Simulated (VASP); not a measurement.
# Li5B in VASP: single point with r2SCAN

Aim: the single point of Li5B with r2SCAN.

Program: VASP 6.6.1. These are calculated values, not measurements. Logs are shortened: lines on timing, memory, paths and dates and some standing lists are left out, and cuts for length are marked.

### Step 1. The cell of the first run

The cell holds a slab with vacuum, 6 atoms: a = 3.477 Å, b = 3.477 Å, c = 25.954 Å, α = 90.00°, β = 90.00°, γ = 90.00°.

### Step 2. Single point, r2SCAN

The input, POSCAR:

```
Li5B
1.0
    3.4770929272      0.0000000000      0.0000000000
    0.0000000000      3.4770929272      0.0000000000
    0.0000000000      0.0000000000     25.9541858545
Li B
5 1
Direct
    0.5000000000      0.5000000000      0.3275001592
    0.0000000000      0.0000000000      0.3944853644
    0.5000000000      0.5000000000      0.4617998257
    0.0000000000      0.0000000000      0.5280648147
    0.5000000000      0.5000000000      0.6007013463
    0.5000000000      0.5000000000      0.6878210546
```

The input, INCAR.step1:

```
ALGO     = Normal         # electronic algorithm
DIPOL    = 0.5 0.5 0.500
EDIFF    = 1E-4           # SCF threshold, eV
ENCUT    = 520            # plane-wave cutoff, eV
GGA      = PE             # functional
IDIPOL   = 3            
ISMEAR   = 0              # smearing method
LASPH    = T              # aspherical terms in the spheres
LCHARG   = F              # write CHGCAR
LDIPOL   = T            
LREAL    = F              # projectors in reciprocal space
LWAVE    = T              # write WAVECAR
NBANDS   = 18             # bands
NELM     = 100            # most SCF steps
PREC     = Accurate       # precision mode
SIGMA    = 0.1            # smearing width, eV
```

The input, INCAR.step2:

```
ALGO     = Normal         # electronic algorithm
DIPOL    = 0.5 0.5 0.500
EDIFF    = 1E-6           # SCF threshold, eV
ENCUT    = 520            # plane-wave cutoff, eV
IDIPOL   = 3            
ISIF     = 2              # what is computed and relaxed
ISMEAR   = 0              # smearing method
ISTART   = 1            
LASPH    = T              # aspherical terms in the spheres
LCHARG   = F              # write CHGCAR
LDIPOL   = T            
LMIXTAU  = T            
LREAL    = F              # projectors in reciprocal space
LWAVE    = F              # write WAVECAR
METAGGA  = R2SCAN         # meta-GGA
NBANDS   = 18             # bands
NELM     = 100            # most SCF steps
PREC     = Accurate       # precision mode
SIGMA    = 0.1            # smearing width, eV
```

The input, KPOINTS:

```
k-points
0
Gamma
  8 8 1
```

Potentials or basis: VASP PAW PBE potentials, release 64 (Li_sv, B).

Command:

```console
$ cat potpaw_PBE.64/Li_sv/POTCAR potpaw_PBE.64/B/POTCAR > POTCAR
$ cp INCAR.step1 INCAR
$ mpirun -np 1 vasp_std > vasp.out
$ cp INCAR.step2 INCAR
$ mpirun -np 1 vasp_std > vasp.out
```

OUTCAR:

```text
EDIFF = 1E-6
   ENCUT = 520
   ISIF = 2
   ISMEAR = 0
   ISTART = 1
   LASPH = T
   LREAL = F
   METAGGA = R2SCAN
   NELM = 100
   PREC = Accurate

 ion  position               nearest neighbor table
   1  0.500  0.500  0.328-
   2  0.000  0.000  0.394-
   3  0.500  0.500  0.462-
   4  0.000  0.000  0.528-
   5  0.500  0.500  0.601-   6 2.26
   6  0.500  0.500  0.688-   5 2.26

  LATTYP: Found a simple tetragonal cell.
 ALAT       =     3.4770929272
 C/A-ratio  =     7.4643348331

  Lattice vectors:

 A1 = (   3.4770929272,   0.0000000000,   0.0000000000)
 A2 = (   0.0000000000,   3.4770929272,   0.0000000000)
 A3 = (   0.0000000000,   0.0000000000,  25.9541858545)

Analysis of symmetry for initial positions (statically):
=====================================================================
 Subroutine PRICEL returns:
 Original cell was already a primitive cell.

 Routine SETGRP: Setting up the symmetry group for a
 simple tetragonal supercell.

 Subroutine GETGRP returns: Found  8 space group operations
 (whereof  8 operations were pure point group operations)
 out of a pool of 16 trial point group operations.

The static configuration has the point symmetry C_4v.

Analysis of symmetry for dynamics (positions and initial velocities):
=====================================================================
 Subroutine PRICEL returns:
 Original cell was already a primitive cell.

 Routine SETGRP: Setting up the symmetry group for a
 simple tetragonal supercell.

 Subroutine GETGRP returns: Found  8 space group operations
 (whereof  8 operations were pure point group operations)
 out of a pool of 16 trial point group operations.

The dynamic configuration has the point symmetry C_4v.

 Subroutine INISYM returns: Found  8 space group operations
 (whereof  8 operations are pure point group operations),
 and found     1 'primitive' translations

----------------------------------------------------------------------------------------

                                     Primitive cell

  volume of cell :     313.7907

  direct lattice vectors                    reciprocal lattice vectors
     3.477092927  0.000000000  0.000000000     0.287596570  0.000000000  0.000000000
     0.000000000  3.477092927  0.000000000     0.000000000  0.287596570  0.000000000
     0.000000000  0.000000000 25.954185855     0.000000000  0.000000000  0.038529430

  length of vectors
     3.477092927  3.477092927 25.954185855     0.287596570  0.287596570  0.038529430

  position of ions in fractional coordinates (direct lattice)
     0.500000000  0.500000000  0.327500159
     0.000000000  0.000000000  0.394485364
     0.500000000  0.500000000  0.461799826
     0.000000000  0.000000000  0.528064815
     0.500000000  0.500000000  0.600701346
     0.500000000  0.500000000  0.687821055

  ion indices of the primitive-cell ions
   primitive index   ion index
                 1           1
                 2           2
                 3           3
                 4           4
                 5           5
                 6           6

----------------------------------------------------------------------------------------

 KPOINTS: k-points

Automatic generation of k-mesh.
 Grid dimensions read from file:
 generate k-points for:    8    8    1

 Generating k-lattice:

  Cartesian coordinates                     Fractional coordinates (reciprocal lattice)
     0.035949571  0.000000000  0.000000000     0.125000000  0.000000000  0.000000000
     0.000000000  0.035949571  0.000000000     0.000000000  0.125000000  0.000000000
     0.000000000  0.000000000  0.038529430     0.000000000  0.000000000  1.000000000

  Length of vectors
     0.035949571  0.035949571  0.038529430

  Shift w.r.t. Gamma in fractional coordinates (k-lattice)
     0.000000000  0.000000000  0.000000000

 Subroutine IBZKPT returns following result:
 ===========================================

 Found     15 irreducible k-points:

 Following reciprocal coordinates:
            Coordinates               Weight
  0.000000  0.000000  0.000000      1.000000
  0.125000  0.000000  0.000000      4.000000
  0.250000  0.000000  0.000000      4.000000
  0.375000  0.000000  0.000000      4.000000
  0.500000  0.000000  0.000000      2.000000
  0.125000  0.125000  0.000000      4.000000
  0.250000  0.125000  0.000000      8.000000
  0.375000  0.125000  0.000000      8.000000
  0.500000  0.125000  0.000000      4.000000
  0.250000  0.250000  0.000000      4.000000
  0.375000  0.250000  0.000000      8.000000
  0.500000  0.250000  0.000000      4.000000
  0.375000  0.375000  0.000000      4.000000
  0.500000  0.375000  0.000000      4.000000
  0.500000  0.500000  0.000000      1.000000
   k-points           NKPTS =     15   k-points in BZ     NKDIM =     15   number of bands    NBANDS=     18
   number of dos      NEDOS =    301   number of ions     NIONS =      6
   total plane-waves  NPLWV = 153664
   dimension x,y,z NGX =    28 NGY =   28 NGZ =  196
   dimension x,y,z NGXF=    56 NGYF=   56 NGZF=  392
   ions per type =               5   1
   NGX,Y,Z   is equivalent  to a cutoff of  13.39, 13.39, 12.55 a.u.
   NGXF,Y,Z  is equivalent  to a cutoff of  26.77, 26.77, 25.11 a.u.
 SYSTEM =  unknown system
   PREC   = accura    normal or accurate (medium, high low for compatibility)
   ISTART =      1    job   : 0-new  1-cont  2-samecut
   ICHARG =      0    charge: 1-file 2-atom 10-const
   ISPIN  =      1    spin polarized calculation?
   LNONCOLLINEAR =      F non collinear calculations
   LSORBIT =      F    spin-orbit coupling
   LASPH  =      T    aspherical Exc in radial PAW
   ENCUT  =  520.0 eV  38.22 Ry    6.18 a.u.   6.47  6.47 48.26*2*pi/ulx,y,z
   NELM   =    100;   NELMIN=  2; NELMDL=  0     # of ELM steps
   EDIFF  = 0.1E-05   stopping-criterion for ELM
   LREAL  =      F    real-space projection
[... 7 lines left out ...]
   TEBEG  =    0.0;   TEEND  =   0.0 temperature during run
   PSTRESS=    0.0 pullay stress
   NELECT =      18.0000    total number of electrons
   NUPDOWN=      -1.0000    fix difference up-down
   EMIN   =  10.00;   EMAX   =-10.00  energy-range for DOS
   EFERMI =   0.00;   METHOD = LEGACY
   ISMEAR =     0;   SIGMA  =   0.10  broadening in eV -4-tet -1-fermi 0-gaus
   EFERMI_NEDOS =   21; number of points for ismear=-14 and -15
   IALGO  =     38    algorithm
   IMIX   =      4    mixing-type and parameters
     AMIX     =   0.40;   BMIX     =  1.00
     AMIX_MAG =   1.60;   BMIX_MAG =  1.00
  volume/ion in A,a.u.               =      52.30       352.93
  Fermi-wavevector in a.u.,A,eV,Ry     =   0.631373  1.193121  5.423707  0.398631
  Thomas-Fermi vector in A             =   1.694325
   LORBIT       =      0    0 simple, 1 ext, 2 COOP (PROOUT), +10 PAW based schemes
   METAGGA = R2SCAN    functional components
   LHFCALC =     F    Hartree Fock is set to
   AEXX    =    0.0000 exact exchange contribution
   IVDW    =     0    specifies the selected vdW correction
   LEPSILON=     F    determine dielectric tensor
   LRPA    =     F    only Hartree local field effects (RPA)
 non-spin polarized calculation
 Gauss-broadening in eV      SIGMA  =   0.10
  energy-cutoff  :      520.00
  volume of cell :      313.79
 maximum number of plane-waves:      8529
 NGX is ok and might be reduce to    28

 number of electron      18.0000031 magnetization

 dipolmoment           0.000000      0.000000      0.120709 electrons x Angstroem

 Free energy of the ion-electron system (eV)
  ---------------------------------------------------
  ext. energy  EPLUGINS =         0.00000000
  ---------------------------------------------------
  free energy    TOTEN  =       -13.49937096 eV

  energy without entropy =      -13.47928275  energy(sigma->0) =      -13.48932685

 E-fermi :  -2.1006     XC(G=0):  -3.6873

 val. band max:       -2.1090200259   @ k =   0.3750   0.3750   0.0000
 cond. band min:      -2.0785896512   @ k =   0.3750   0.0000   0.0000
 fundamental gap:      0.0304303747
 Fermi energy:        -2.1006366375

 k-point     1 :       0.0000    0.0000    0.0000
  band No.  band energies     occupation
      1     -51.0570      2.00000
      2     -50.4705      2.00000
      3     -50.4233      2.00000
      4     -50.2663      2.00000
      5     -50.2431      2.00000
      6      -8.7390      2.00000
[... 10 lines left out ...]
     17       3.1012      0.00000
     18       3.8827      0.00000

 k-point     2 :       0.1250    0.0000    0.0000
  band No.  band energies     occupation
      1     -51.0567      2.00000
      2     -50.4701      2.00000
      3     -50.4231      2.00000
      4     -50.2658      2.00000
      5     -50.2432      2.00000
      6      -8.6172      2.00000
[... 10 lines left out ...]
     17       2.8150      0.00000
     18       3.2887      0.00000

 k-point     3 :       0.2500    0.0000    0.0000
  band No.  band energies     occupation
      1     -51.0562      2.00000
      2     -50.4695      2.00000
      3     -50.4226      2.00000
      4     -50.2644      2.00000
      5     -50.2437      2.00000
      6      -8.2832      2.00000
[... 10 lines left out ...]
     17       2.5590      0.00000
     18       3.3195      0.00000

 k-point     4 :       0.3750    0.0000    0.0000
  band No.  band energies     occupation
      1     -51.0557      2.00000
      2     -50.4688      2.00000
      3     -50.4222      2.00000
      4     -50.2630      2.00000
      5     -50.2443      2.00000
      6      -7.8637      2.00000
[... 186 lines left out ...]
      4     -50.2614      2.00000
      5     -50.2435      2.00000
      6      -7.0627      2.00000
[... 10 lines left out ...]
     17       2.0287      0.00000
     18       2.8898      0.00000

 k-point    14 :       0.5000    0.3750    0.0000
  band No.  band energies     occupation
      1     -51.0544      2.00000
      2     -50.4673      2.00000
      3     -50.4209      2.00000
      4     -50.2611      2.00000
      5     -50.2433      2.00000
      6      -6.8711      2.00000
[... 10 lines left out ...]
     17       2.1679      0.00000
     18       2.3404      0.00000

 k-point    15 :       0.5000    0.5000    0.0000
  band No.  band energies     occupation
      1     -51.0542      2.00000
      2     -50.4671      2.00000
      3     -50.4206      2.00000
      4     -50.2609      2.00000
      5     -50.2431      2.00000
      6      -6.6867      2.00000
[... 10 lines left out ...]
     17       1.6268      0.00000
     18       1.6268      0.00000

------------------------ aborting loop because EDIFF is reached ----------------------------------------

 vacuum level on the upper side and lower side of the slab       (xc-potential included)         0.880        -0.889

  FORCE on cell =-STRESS in cart. coord.  units (eV):
  Direction    XX          YY          ZZ          XY          YZ          ZX
  --------------------------------------------------------------------------------------
  -------------------------------------------------------------------------------------
  Total       -2.6916401     -2.6916401      0.0250214      0.0000000     -0.0000000      0.0000000
  in kB      -13.7431906    -13.7431906      0.1277562      0.0000000     -0.0000000      0.0000000
  external PRESSURE =      -9.1195416 kB  Pullay stress =       0.0000000 kB

 VOLUME and BASIS-vectors are now :
 -----------------------------------------------------------------------------
  energy-cutoff  :      520.00
  volume of cell :      313.79
      direct lattice vectors                 reciprocal lattice vectors
     3.477092927  0.000000000  0.000000000     0.287596570  0.000000000  0.000000000
     0.000000000  3.477092927  0.000000000     0.000000000  0.287596570  0.000000000
     0.000000000  0.000000000 25.954185855     0.000000000  0.000000000  0.038529430

 POSITION                                       TOTAL-FORCE (eV/Angst)
 -----------------------------------------------------------------------------------
      1.73855      1.73855      8.50000         0.000000     -0.000000     -0.023819
      0.00000      0.00000     10.23855        -0.000000     -0.000000      0.070078
      1.73855      1.73855     11.98564         0.000000      0.000000     -0.035055
      0.00000      0.00000     13.70549         0.000000     -0.000000      0.007284
      1.73855      1.73855     15.59071         0.000000     -0.000000     -0.003739
      1.73855      1.73855     17.85184         0.000000     -0.000000     -0.014749
 -----------------------------------------------------------------------------------
    total drift:                                0.000000      0.000000      0.060268

  FREE ENERGIE OF THE ION-ELECTRON SYSTEM (eV)
  ---------------------------------------------------
  free  energy   TOTEN  =       -13.4993709632 eV

  energy  without entropy=      -13.4792827461  energy(sigma->0) =      -13.48932685

 vacuum level on the upper side and lower side of the slab         2.762         0.958
```

Run time: 13 min. Hardware: 1 thread of Intel Xeon 6975P-C (Granite Rapids), shared host; peak memory 0.42 GiB.

What came out:

| Quantity | Value |
| --- | --- |
| Free energy | -13.4994 eV |
| Largest force | 0.070 eV/Å |
| Band gap on the k mesh | zero (bands 9 and 10 overlap by 1.09 eV) |

Forces on the atoms (eV/Å):
```
Li   0.000  0.000 -0.024
Li   0.000  0.000  0.070
Li   0.000  0.000 -0.035
Li   0.000  0.000  0.007
Li   0.000  0.000 -0.004
B    0.000  0.000 -0.015
```

Caveat: the cutoff is under 1.25 times the usual one of these potentials, so pressure, stress and relaxed cells hold a basis-set (Pulay) error; the PAW data sets were made with another functional, which shifts forces and pressure a little.

The gap in the log of VASP goes by the Fermi energy; the results here count the filled bands.